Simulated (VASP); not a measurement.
# Ni2N: relaxation of cell and atoms with PBE

Ni2N:

```
CELL_PARAMETERS angstrom
4.43933 0.00000 0.00000
0.00000 4.43933 0.00000
0.00000 0.00000 2.85937
ATOMIC_POSITIONS crystal
Ni 0.30600 0.30600 0.00000
Ni 0.19400 0.80600 0.50000
Ni 0.69400 0.69400 0.00000
Ni 0.80600 0.19400 0.50000
N 0.00000 0.00000 0.00000
N 0.50000 0.50000 0.50000
```

```
Program                : VASP 6.6.1
Task                   : relaxation of cell and atoms
Functional             : PBE
Potentials or basis    : VASP PAW PBE potentials, release 64 (Ni, N)
Cutoff                 : 600 eV
k mesh                 : 4 × 4 × 6
Occupations            : gaussian, width 0.1 eV
Spin                   : no spin polarisation
Dipole correction      : no
Further INCAR settings : ALGO = Normal; EDIFF = 1e-07; IBRION = 2; EDIFFG = -0.04; NSW = 90; ISIF = 3
```

The relaxed volume is 9.83 Å³/atom. The relaxed cell is a = 4.546 Å, b = 4.546 Å, c = 2.854 Å, α = 90.00°, β = 90.00°, γ = 90.00°. The space group after relaxing (to 0.05 Å) is P4_2/mnm (No. 136), the energy gained by relaxing is 27.7 meV/atom and the ionic steps are 13. The pressure after relaxing is 0.5 GPa and the largest force after relaxing is 0.015 eV/Å. The band gap on the k mesh is zero (band 25 reaches 9.83 eV, above the bottom of band 26 at 8.88 eV).

Forces on the atoms (eV/Å):
```
Ni   0.011  0.011  0.000
Ni  -0.011  0.011  0.000
Ni  -0.011 -0.011  0.000
Ni   0.011 -0.011  0.000
N    0.000  0.000  0.000
N    0.000  0.000  0.000
```

Stress tensor (GPa, compression positive):
```
0.61 0.00 0.00
0.00 0.61 0.00
0.00 0.00 0.22
```

Step by step:
| step | energy change (eV) | largest force (eV/Å) | pressure (GPa) | volume (Å³) |
| --- | --- | --- | --- | --- |
| 1 | 0.0000 | 0.5612 | 13.63 | 56.35 |
| 2 | -0.0032 | 0.0743 | -11.57 | 63.12 |
| 3 | -0.1451 | 0.1644 | -0.60 | 59.57 |
| 4 | -0.1452 | 0.1705 | -0.35 | 59.51 |
| 5 | -0.1497 | 0.1231 | -0.07 | 59.36 |
| 6 | -0.1530 | 0.0312 | 0.61 | 59.07 |
| 7 | -0.1565 | 0.0045 | -0.15 | 59.24 |
| 8 | -0.1589 | 0.0530 | -1.40 | 59.54 |
| 9 | -0.1608 | 0.0581 | -1.25 | 59.48 |
| 10 | -0.1643 | 0.0762 | -0.66 | 59.28 |
| 11 | -0.1647 | 0.0848 | -0.38 | 59.19 |
| 12 | -0.1655 | 0.0664 | -0.15 | 59.14 |
| 13 | -0.1664 | 0.0152 | 0.48 | 58.99 |

Final structure:
```cif
data_structure
_symmetry_space_group_name_H-M 'P 1'
_symmetry_Int_Tables_number 1
_cell_length_a 4.5459
_cell_length_b 4.5459
_cell_length_c 2.8544
_cell_angle_alpha 90.000
_cell_angle_beta 90.000
_cell_angle_gamma 90.000
_cell_volume 58.99
loop_
_atom_site_label
_atom_site_type_symbol
_atom_site_fract_x
_atom_site_fract_y
_atom_site_fract_z
_atom_site_occupancy
Ni1 Ni 0.29597 0.29597 0.00000 1
Ni2 Ni 0.20403 0.79597 0.50000 1
Ni3 Ni 0.70403 0.70403 0.00000 1
Ni4 Ni 0.79597 0.20403 0.50000 1
N1 N 0.00000 0.00000 0.00000 1
N2 N 0.50000 0.50000 0.50000 1
```

Levels at points of the mesh, in eV from the Fermi level:
```
           k point  band 22  band 23  band 24  band 25  band 26  band 27  band 28  band 29
(0.00, 0.00, 0.00)    -0.94    -0.45    -0.45    -0.33    -0.04    -0.04     0.03     1.50
(0.50, 0.00, 0.00)    -1.33    -1.26    -1.26    -0.08    -0.08     1.06     1.06     3.10
(0.50, 0.50, 0.00)    -1.59    -1.56    -1.56     0.73     0.73     1.23     1.23     4.07
(0.00, 0.00, 0.50)    -1.30    -0.71    -0.71     0.00     0.00     0.08     0.08     4.95
(0.50, 0.00, 0.50)    -1.33    -0.90    -0.90    -0.14    -0.14     0.54     0.54     3.60
(0.50, 0.50, 0.50)    -1.33    -0.99    -0.99    -0.10    -0.10     0.39     0.39     4.88
```

Wall time 6.2 min on 1 thread of Intel(R) Xeon(R) Platinum 8488C (Sapphire Rapids), with other jobs on the host, peak memory 0.2 GiB.

Caveat: the k points lie up to 0.37 Å⁻¹ apart in the final cell; the run has no spin polarisation. Spin polarisation is off, so any magnetic state and its effect on volume and gap are missing.
